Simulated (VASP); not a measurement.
WS:

```
W S
1.0
     3.00789    0.00000    0.00000
     0.00000    3.00789    0.00000
     0.00000    0.00000    3.00789
W S
1 1
Direct
  0.50000 0.50000 0.50000
  0.00000 0.00000 0.00000
```

```yaml
Program: VASP 6.6.1
Task: relaxation of cell and atoms
Functional: B3LYP
Potentials_or_basis: VASP PAW PBE potentials, release 64 (W_sv, S)
Cutoff: 600 eV
k_mesh: 5 × 5 × 5
Occupations: fermi-dirac, width 0.05 eV
Spin: no spin polarisation
```

At the start: pressure 5.4 GPa; volume 13.61 Å³/atom.

Task: How do energy, volume and symmetry change on relaxing?

Result: Over 3 steps the energy falls by 5.0 meV/atom and the volume is 13.91 Å³/atom (+2.2 %); space group Pm-3m (No. 221, to 0.1 Å) before and after.

The path:
| step | energy change (eV) | largest force (eV/Å) | pressure (GPa) | volume (Å³) |
| --- | --- | --- | --- | --- |
| 1 | 0.0000 | 0.0000 | 5.45 | 27.21 |
| 2 | 0.0286 | 0.0000 | -9.37 | 29.08 |
| 3 | -0.0100 | 0.0000 | -0.09 | 27.82 |

Final structure:
```yaml
crystal:
  lattice:
    - [3.03020, 0.00000, 0.00000]
    - [0.00000, 3.03020, 0.00000]
    - [0.00000, 0.00000, 3.03020]
  atoms:
    - { symbol: W, position: [0.50000, 0.50000, 0.50000] }
    - { symbol: S, position: [0.00000, 0.00000, 0.00000] }
```

Caveat: the k points lie up to 0.41 Å⁻¹ apart in the final cell, too coarse for converged energies and pressures of a metal; the PAW data sets were made with another functional, which shifts forces and pressure a little.

Cost: the B3LYP cell relaxation behind this (2 atoms in its input) needed 64 min of wall time on one MPI rank of Intel Xeon 8259CL. Launch command: `mpirun -np 1 vasp_std > vasp.out`. The host was shared, so the time is rough.
